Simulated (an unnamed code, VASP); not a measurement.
# One calculation of Ir, two programs

File INCAR:

```
SYSTEM = Ir
PREC = Accurate
ENCUT = 560
EDIFF = 1E-6
ISMEAR = -1
SIGMA = 0.05
LREAL = .False.
LASPH = .True.
NELM = 120
ALGO = Normal
ISIF = 2
LWAVE = .False.
LCHARG = .True.
GGA = PE
LELF = .True.
LVHAR = .True.
NBANDS = 24
GGA_COMPAT = .False.
```

The input KPOINTS:

```
regular mesh
0
Gamma
  18 18 18
  0 0 0
```

The input POSCAR:

```
Ir
1.0
   -2.0687231187      2.0687231187      1.1367996471
    2.0687231187     -2.0687231187      1.1367996471
    2.0687231187      2.0687231187     -1.1367996471
Ir
2
Direct
   -0.3750000000     -0.1250000000     -0.2500000000
    0.3750000000      0.1250000000      0.2500000000
```

Input for the unnamed code:

```yaml
crystal:
  lattice:
    - [-2.0687231187, 2.0687231187, 1.1367996471]
    - [2.0687231187, -2.0687231187, 1.1367996471]
    - [2.0687231187, 2.0687231187, -1.1367996471]
  atoms:
    - { symbol: Ir, position: [-0.375, -0.125, -0.25] }
    - { symbol: Ir, position: [0.375, 0.125, 0.25] }
kpoints:
  mp_grid: { grid: [18, 18, 18] }
scf:
  occupations: { method: fermi_dirac, width: 0.05 }
hamiltonian:
  xc: pbe
  pseudopotentials: { kind: paw }
output:
  forces: true
  stress: true
  eigenvalues: true
  populations: true
  write_density: true
  write_potential: true
  elf: true
  volumetric_format: npy
```

Change from the starting cell: volume scaled by 0.6, PAW files.

Alike in both runs: task single point; functional PBE; k mesh 18 × 18 × 18; occupations fermi-dirac, width 0.05 eV; no spin polarisation.

```csv
,VASP,unnamed code
version,VASP 6.6.1,unnamed code
potentials or method,"VASP PAW PBE potentials, release 64 (Ir_sv_GW)","PAW with the unnamed code's default frozen-core files, scalar-relativistic"
plane-wave cutoff (eV),560,420
valence electrons in the cell,34,34
```

```csv
,VASP,unnamed code,unnamed code less VASP
pressure (GPa),472.6,473.9,+1.24
"traceless stress, the component that is largest in VASP (GPa)",-0.77,0.06,+0.834
```

Both programs put the cell under a high pressure, so it lies far from rest at this level.

Spin-orbit coupling is off throughout. Noted on VASP's run: the cell as given lies far from equilibrium.

How long it took:

|  | unnamed code | VASP |
| --- | --- | --- |
| wall time | 12 s | not given |
| run on | 1 thread | 1 core |
| processor | Arm Neoverse V2 | Intel Xeon 6975P-C (Granite Rapids) |
| launch command | `dft run input.yaml --threads 1 --pin off --max-ram 2048MiB --backend cpu --events-out ev --progress --plain --runs-dir out` | `mpirun -np 1 vasp_std > vasp.out` |

Each time is that of a single run on a host shared with other jobs, which can slow it. A time includes anything else that the run computed. The unnamed code was a development build. These times show the scale of the cost.
